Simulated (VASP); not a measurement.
# GaP (Imm2) in VASP: relaxation of the atoms with PBEsol

Aim: the relaxation of the atoms of GaP with PBEsol.

Program: VASP 6.6.1. These are calculated values, not measurements. Logs are shortened: lines on timing, memory, paths and dates and some standing lists are left out, and cuts for length are marked.

### 1 The cell of the first run

The structure is orthorhombic, space group Imm2 (No. 44). The conventional cell has a = 3.826 Å, b = 3.884 Å, c = 5.493 Å, α = 90.00°, β = 90.00°, γ = 90.00°. Within 3.1 Å of Ga (site symmetry mm2) lie 4 P at 2.36 to 2.37 Å. P (site symmetry mm2) has 4 Ga at 2.36 to 2.37 Å within 3.1 Å.

### 2 Relaxation of the atoms, PBEsol (strained cell)

INCAR

```
SYSTEM = GaP
ALGO = Normal ; EDIFF = 1E-7
EDIFFG = -0.002 ; ENCUT = 450
GGA = PS ; GGA_COMPAT = .FALSE.
IBRION = 2 ; ISIF = 2
ISMEAR = 0 ; LASPH = .TRUE.
LCHARG = .FALSE. ; LREAL = .FALSE.
LWAVE = .FALSE. ; NELM = 120
NELMIN = 4 ; NSW = 60
PREC = Accurate ; SIGMA = 0.02
```

KPOINTS

```
k-points
0
G
  8 8 8
  0 0 0
```

POSCAR

```
GaP
1.0
   -0.0205753998      2.7260561159      2.7466315157
    2.7260561159     -0.0205753998      2.7466315157
    2.7054807161      2.7054807161      0.0000000000
Ga P
1 1
Direct
   -0.0010684200     -0.0010684200      0.0010684200
    0.2510684200      0.2510684200      0.2489315800
```

Potentials or basis: VASP PAW PBE potentials, release 64 (Ga_d, P).

On the command line:

```
$ cat potpaw_PBE.64/Ga_d/POTCAR potpaw_PBE.64/P/POTCAR > POTCAR
$ mpirun -np 1 vasp_std > vasp.out
```

OUTCAR:

```text
SYSTEM = GaP
   EDIFF = 1E-7
   EDIFFG = -0.002
   ENCUT = 450
   GGA = PS
   IBRION = 2
   ISIF = 2
   ISMEAR = 0
   LASPH = .TRUE.
   LREAL = .FALSE.
   NELM = 120
   NELMIN = 4
   NSW = 60
   PREC = Accurate

 ion  position               nearest neighbor table
   1  0.999  0.999  0.001-   2 2.36   2 2.36   2 2.37   2 2.37
   2  0.251  0.251  0.249-   1 2.36   1 2.36   1 2.37   1 2.37

  LATTYP: Found a body centered orthorhombic cell.
 ALAT       =     3.8261275214
 B/A-ratio  =     1.0152101619
 C/A-ratio  =     1.4357239796

  Lattice vectors:

 A1 = (   0.0205753998,  -2.7260561159,  -2.7466315157)
 A2 = (  -0.0205753998,   2.7260561159,  -2.7466315157)
 A3 = (   2.7260561159,  -0.0205753998,   2.7466315157)

Analysis of symmetry for initial positions (statically):
=====================================================================
 Subroutine PRICEL returns:
 Original cell was already a primitive cell.

 Routine SETGRP: Setting up the symmetry group for a
 body centered orthorhombic supercell.

 Subroutine GETGRP returns: Found  4 space group operations
 (whereof  4 operations were pure point group operations)
 out of a pool of  8 trial point group operations.

The static configuration has the point symmetry C_2v.

Analysis of symmetry for dynamics (positions and initial velocities):
=====================================================================
 Subroutine PRICEL returns:
 Original cell was already a primitive cell.

 Routine SETGRP: Setting up the symmetry group for a
 body centered orthorhombic supercell.

 Subroutine GETGRP returns: Found  4 space group operations
 (whereof  4 operations were pure point group operations)
 out of a pool of  8 trial point group operations.

The dynamic configuration has the point symmetry C_2v.

 Subroutine INISYM returns: Found  4 space group operations
 (whereof  4 operations are pure point group operations),
 and found     1 'primitive' translations

----------------------------------------------------------------------------------------

                                     Primitive cell

  volume of cell :      40.8202

  direct lattice vectors                    reciprocal lattice vectors
    -0.020575400  2.726056116  2.746631516    -0.182041165  0.182041165  0.182041165
     2.726056116 -0.020575400  2.746631516     0.182041165 -0.182041165  0.182041165
     2.705480716  2.705480716  0.000000000     0.184810040  0.184810040 -0.182041165

  length of vectors
     3.869856584  3.869856584  3.826127521     0.315304546  0.315304546  0.318509792

  position of ions in fractional coordinates (direct lattice)
     0.998931580  0.998931580  0.001068420
     0.251068420  0.251068420  0.248931580

  ion indices of the primitive-cell ions
   primitive index   ion index
                 1           1
                 2           2

----------------------------------------------------------------------------------------

 KPOINTS: k-points

Automatic generation of k-mesh.
 Grid dimensions read from file:
 generate k-points for:    8    8    8

 Generating k-lattice:

  Cartesian coordinates                     Fractional coordinates (reciprocal lattice)
    -0.022755146  0.022755146  0.022755146     0.125000000  0.000000000  0.000000000
     0.022755146 -0.022755146  0.022755146     0.000000000  0.125000000  0.000000000
     0.023101255  0.023101255 -0.022755146     0.000000000  0.000000000  0.125000000

  Length of vectors
     0.039413068  0.039413068  0.039813724

  Shift w.r.t. Gamma in fractional coordinates (k-lattice)
     0.000000000  0.000000000  0.000000000

 Subroutine IBZKPT returns following result:
 ===========================================

 Found     95 irreducible k-points:

 Following reciprocal coordinates:
            Coordinates               Weight
  0.000000  0.000000  0.000000      1.000000
  0.125000 -0.000000  0.000000      4.000000
  0.250000 -0.000000  0.000000      4.000000
  0.375000  0.000000  0.000000      4.000000
  0.500000 -0.000000  0.000000      2.000000
  0.125000  0.125000  0.000000      2.000000
[... 16 lines left out ...]
  0.125000 -0.000000  0.125000      4.000000
  0.250000 -0.000000  0.125000      8.000000
 [... further k-points ...]
   k-points           NKPTS =     95   k-points in BZ     NKDIM =     95   number of bands    NBANDS=     13
   number of dos      NEDOS =    301   number of ions     NIONS =      2
   total plane-waves  NPLWV =  21952
   dimension x,y,z NGX =    28 NGY =   28 NGZ =   28
   dimension x,y,z NGXF=    56 NGYF=   56 NGZF=   56
   ions per type =               1   1
   NGX,Y,Z   is equivalent  to a cutoff of  12.03, 12.03, 12.17 a.u.
   NGXF,Y,Z  is equivalent  to a cutoff of  24.06, 24.06, 24.33 a.u.
 SYSTEM =  GaP
   PREC   = accura    normal or accurate (medium, high low for compatibility)
   ISTART =      0    job   : 0-new  1-cont  2-samecut
   ICHARG =      2    charge: 1-file 2-atom 10-const
   ISPIN  =      1    spin polarized calculation?
   LNONCOLLINEAR =      F non collinear calculations
   LSORBIT =      F    spin-orbit coupling
   LASPH  =      T    aspherical Exc in radial PAW
   ENCUT  =  450.0 eV  33.07 Ry    5.75 a.u.   6.69  6.69  6.62*2*pi/ulx,y,z
   NELM   =    120;   NELMIN=  4; NELMDL= -5     # of ELM steps
   EDIFF  = 0.1E-06   stopping-criterion for ELM
   LREAL  =      F    real-space projection
   EDIFFG = -.2E-02   stopping-criterion for IOM
   NSW    =     60    number of steps for IOM
   IBRION =      2    ionic relax: 0-MD 1-quasi-New 2-CG
   NFREE  =      1    steps in history (QN), initial steepest desc. (CG)
   ISIF   =      2    stress and relaxation
   ISYM   =      2    0-nonsym 1-usesym 2-fastsym
   POTIM  = 0.5000    time-step for ionic-motion
   TEBEG  =    0.0;   TEEND  =   0.0 temperature during run
   PSTRESS=    0.0 pullay stress
   NELECT =      18.0000    total number of electrons
   NUPDOWN=      -1.0000    fix difference up-down
   EMIN   =  10.00;   EMAX   =-10.00  energy-range for DOS
   EFERMI =   0.00;   METHOD = LEGACY
   ISMEAR =     0;   SIGMA  =   0.02  broadening in eV -4-tet -1-fermi 0-gaus
   EFERMI_NEDOS =   21; number of points for ismear=-14 and -15
   IALGO  =     38    algorithm
   IMIX   =      4    mixing-type and parameters
     AMIX     =   0.40;   BMIX     =  1.00
     AMIX_MAG =   1.60;   BMIX_MAG =  1.00
  volume/ion in A,a.u.               =      20.41       137.73
  Fermi-wavevector in a.u.,A,eV,Ry     =   1.246065  2.354721 21.125456  1.552677
  Thomas-Fermi vector in A             =   2.380259
   LORBIT       =      0    0 simple, 1 ext, 2 COOP (PROOUT), +10 PAW based schemes
   GGA     = PS    functional components
   LHFCALC =     F    Hartree Fock is set to
   AEXX    =    0.0000 exact exchange contribution
   IVDW    =     0    specifies the selected vdW correction
   LEPSILON=     F    determine dielectric tensor
   LRPA    =     F    only Hartree local field effects (RPA)
 conjugate gradient relaxation of ions
 non-spin polarized calculation
 Gauss-broadening in eV      SIGMA  =   0.02
  energy-cutoff  :      450.00
  volume of cell :       40.82
 maximum number of plane-waves:       903
   NGX = 13   NGY = 13   NGZ = 13

--------------------------------------- Ionic step        1  -------------------------------------------

 number of electron      18.0000013 magnetization

 Free energy of the ion-electron system (eV)
  ---------------------------------------------------
  ext. energy  EPLUGINS =         0.00000000
  ---------------------------------------------------
  free energy    TOTEN  =        -9.91570358 eV

  energy without entropy =       -9.91570358  energy(sigma->0) =       -9.91570358

------------------------ aborting loop because EDIFF is reached ----------------------------------------

  FORCE on cell =-STRESS in cart. coord.  units (eV):
  Direction    XX          YY          ZZ          XY          YZ          ZX
  --------------------------------------------------------------------------------------
  -------------------------------------------------------------------------------------
  Total       -0.2984917     -0.2984917     -0.4471472      0.2520263      0.0000000      0.0000000
  in kB      -11.7156830    -11.7156830    -17.5503525      9.8919344      0.0000000      0.0000000
  external PRESSURE =     -13.6605729 kB  Pullay stress =       0.0000000 kB

 VOLUME and BASIS-vectors are now :
 -----------------------------------------------------------------------------
  energy-cutoff  :      450.00
  volume of cell :       40.82
      direct lattice vectors                 reciprocal lattice vectors
    -0.020575400  2.726056116  2.746631516    -0.182041165  0.182041165  0.182041165
     2.726056116 -0.020575400  2.746631516     0.182041165 -0.182041165  0.182041165
     2.705480716  2.705480716  0.000000000     0.184810040  0.184810040 -0.182041165

 POSITION                                       TOTAL-FORCE (eV/Angst)
 -----------------------------------------------------------------------------------
      2.70548      2.70548      5.48739         0.000000      0.000000      0.007436
      1.35274      1.35274      1.37918        -0.000000     -0.000000     -0.007436
 -----------------------------------------------------------------------------------
    total drift:                               -0.000000     -0.000000     -0.000005

  FREE ENERGIE OF THE ION-ELECTRON SYSTEM (eV)
  ---------------------------------------------------
  free  energy   TOTEN  =        -9.9157035835 eV

  energy  without entropy=       -9.9157035835  energy(sigma->0) =       -9.91570358

--------------------------------------- Ionic step        2  -------------------------------------------

 number of electron      18.0000013 magnetization

 Free energy of the ion-electron system (eV)
  ---------------------------------------------------
  ext. energy  EPLUGINS =         0.00000000
  ---------------------------------------------------
  free energy    TOTEN  =        -9.91570646 eV

  energy without entropy =       -9.91570646  energy(sigma->0) =       -9.91570646

 E-fermi :   4.6434     XC(G=0):  -9.9836

 val. band max:        4.5570763025   @ k =   0.0000   0.0000   0.0000
 cond. band min:       5.9691941039   @ k =   0.0000   0.0000   0.5000
 fundamental gap:      1.4121178014
 Fermi energy:         4.6433959345

 k-point     1 :       0.0000    0.0000    0.0000
  band No.  band energies     occupation
      1     -10.0449      2.00000
      2     -10.0430      2.00000
      3     -10.0422      2.00000
      4      -9.9457      2.00000
      5      -9.9447      2.00000
      6      -7.9772      2.00000
      7       4.4410      2.00000
      8       4.4531      2.00000
      9       4.5571      2.00000
     10       6.1564      0.00000
     11       8.2193      0.00000
     12       8.3336      0.00000
     13       8.3981      0.00000

 k-point     2 :       0.1250   -0.0000    0.0000
  band No.  band energies     occupation
      1     -10.0562      2.00000
      2     -10.0394      2.00000
      3     -10.0385      2.00000
      4      -9.9457      2.00000
      5      -9.9449      2.00000
      6      -7.7783      2.00000
      7       2.7840      2.00000
      8       4.2230      2.00000
      9       4.3321      2.00000
     10       6.8601      0.00000
     11       8.6404      0.00000
     12       8.7401      0.00000
     13       8.8023      0.00000
[... 321 lines left out ...]
 k-point    23 :       0.1250   -0.0000    0.1250
  band No.  band energies     occupation
      1     -10.0647      2.00000
      2     -10.0357      2.00000
      3     -10.0337      2.00000
      4      -9.9497      2.00000
      5      -9.9418      2.00000
      6      -7.7076      2.00000
      7       2.9161      2.00000
      8       3.8077      2.00000
      9       3.8434      2.00000
     10       7.3682      0.00000
     11       7.8595      0.00000
     12       9.2319      0.00000
     13       9.3007      0.00000

 k-point    24 :       0.2500   -0.0000    0.1250
  band No.  band energies     occupation
      1     -10.0872      2.00000
      2     -10.0268      2.00000
      3     -10.0242      2.00000
      4      -9.9526      2.00000
      5      -9.9390      2.00000
      6      -7.2647      2.00000
      7       1.1584      2.00000
      8       3.3207      2.00000
      9       3.4132      2.00000
     10       7.3586      0.00000
     11       8.3708      0.00000
     12       9.9904      0.00000
     13      10.0918      0.00000

 [... further k-points ...]

------------------------ aborting loop because EDIFF is reached ----------------------------------------

  FORCE on cell =-STRESS in cart. coord.  units (eV):
  Direction    XX          YY          ZZ          XY          YZ          ZX
  --------------------------------------------------------------------------------------
  -------------------------------------------------------------------------------------
  Total       -0.2981631     -0.2981631     -0.4467175      0.2569579      0.0000000      0.0000000
  in kB      -11.7027855    -11.7027855    -17.5334878     10.0854964      0.0000000      0.0000000
  external PRESSURE =     -13.6463529 kB  Pullay stress =       0.0000000 kB

 VOLUME and BASIS-vectors are now :
 -----------------------------------------------------------------------------
  energy-cutoff  :      450.00
  volume of cell :       40.82
      direct lattice vectors                 reciprocal lattice vectors
    -0.020575400  2.726056116  2.746631516    -0.182041165  0.182041165  0.182041165
     2.726056116 -0.020575400  2.746631516     0.182041165 -0.182041165  0.182041165
     2.705480716  2.705480716  0.000000000     0.184810040  0.184810040 -0.182041165

 POSITION                                       TOTAL-FORCE (eV/Angst)
 -----------------------------------------------------------------------------------
      2.70548      2.70548      5.48775         0.000000      0.000000      0.000611
      1.35274      1.35274      1.37883        -0.000000     -0.000000     -0.000611
 -----------------------------------------------------------------------------------
    total drift:                               -0.000000     -0.000000     -0.000029

  FREE ENERGIE OF THE ION-ELECTRON SYSTEM (eV)
  ---------------------------------------------------
  free  energy   TOTEN  =        -9.9157064612 eV

  energy  without entropy=       -9.9157064612  energy(sigma->0) =       -9.91570646

 reached required accuracy - stopping structural energy minimisation
```

Run time: 83 s. Hardware: 1 thread of Oxide Virtual Turin-like, shared host; peak memory 0.15 GiB.

What came out:

| Item | Value |
| --- | --- |
| Free energy | -9.9157 eV |
| Energy gained by relaxing | 0.0 meV/atom |
| Ionic steps | 2 |
| Pressure after relaxing | -1.4 GPa |
| Band gap on the k mesh | 1.41 eV (least direct gap 1.60 eV) |

Stress tensor (GPa, compression positive):
```
-1.17  1.01  0.00
 1.01 -1.17  0.00
 0.00  0.00 -1.75
```

Final structure:
```yaml
crystal:
  lattice:
    - [-0.02058, 2.72606, 2.74663]
    - [2.72606, -0.02058, 2.74663]
    - [2.70548, 2.70548, 0.00000]
  atoms:
    - { symbol: Ga, position: [0.99900, 0.99900, 0.00100] }
    - { symbol: P, position: [0.25100, 0.25100, 0.24900] }
```

Levels at points of the mesh, in eV from the valence-band top:
```tsv
k point	band 7	band 8	band 9	band 10	band 11	band 12
(0.00, 0.00, 0.00)	-0.12	-0.10	0.00	1.60	3.66	3.78
(0.50, 0.00, 0.00)	-6.74	-1.21	-1.10	1.56	4.57	4.67
(0.50, 0.50, 0.00)	-6.87	-2.81	-2.63	1.44	1.76	10.38
(0.00, 0.00, 0.50)	-6.71	-1.23	-1.22	1.41	4.54	4.55
(0.50, 0.00, 0.50)	-6.82	-2.78	-2.77	1.44	1.63	10.37
```

Caveat: the cell differs from its parent crystal (strained cell); the PAW data sets were made with another functional, which shifts forces and pressure a little.
